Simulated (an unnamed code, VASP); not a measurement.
**Al3GaN4: VASP beside the unnamed code**

```xyz
8
Lattice="5.0381 0.0000 0.0000 0.0000 3.1249 0.0000 -0.0032 0.0000 5.3292" Properties=species:S:1:pos:R:3 pbc="T T T"
Al    2.5173    1.5625    0.8939
Al   -0.0022    1.5625    4.4476
Al    0.0012    0.0000    1.7646
Ga    2.5098    0.0000    3.5533
N     0.5578    0.0000    3.5588
N     0.6213    1.5625    0.8984
N     3.1517    1.5625    4.4721
N     3.1430    0.0000    1.7284
```

Change from the starting cell: strain along c alone, the other axes held, atoms relaxed: -1.5 %.

Alike in both runs: functional r2SCAN; k mesh 6 × 8 × 4; occupations gaussian, width 0.02 eV; no spin polarisation.

The unnamed code relaxed the structure, and its values are those at the end. VASP's run is a single point on that final structure, the one shown.

```csv
,VASP,unnamed code
version,VASP 6.6.1,unnamed code
potentials or method,"VASP PAW PBE potentials, release 64 (Al, Ga_d, N)","scalar-relativistic, plane waves, PAW"
plane-wave cutoff (eV),520,500
valence electrons in the cell,42,42
```

|  | VASP | unnamed code | unnamed code less VASP |
| --- | --- | --- | --- |
| gap on the k mesh at the Fermi level (eV) | 4.29 | 4.27 | -0.019 |
| least direct gap on the mesh (eV) | 4.29 | 4.27 | -0.019 |
| pressure (GPa) | 3.3 | 3.3 | -0.02 |
| rms of the force components (eV/Å) | 0.029 | 0.000 | -0.0291 |

VASP's potentials were made for PBE, not for r2SCAN. With one functional, cell and mesh, what is left measures potentials, basis and numerics. The unnamed code's warnings: stress scf threshold loose.

How long it took:

|  | VASP | unnamed code |
| --- | --- | --- |
| wall time | not given | 38 s |
| run on | 1 core | 2 threads |
| processor | Intel Xeon 8259CL | Intel Xeon 6975P-C (Granite Rapids) |
| launch command | `mpirun -np 1 vasp_std > vasp.out` | `dft run input.yaml --threads 2 --pin off --max-ram 5120MiB --backend cpu --events-out ev --progress --plain --runs-dir out` |

Each run was timed once on a shared host, so it is rough. The unnamed code's time covers its whole relaxation, of 5 steps. The unnamed code was a development build.
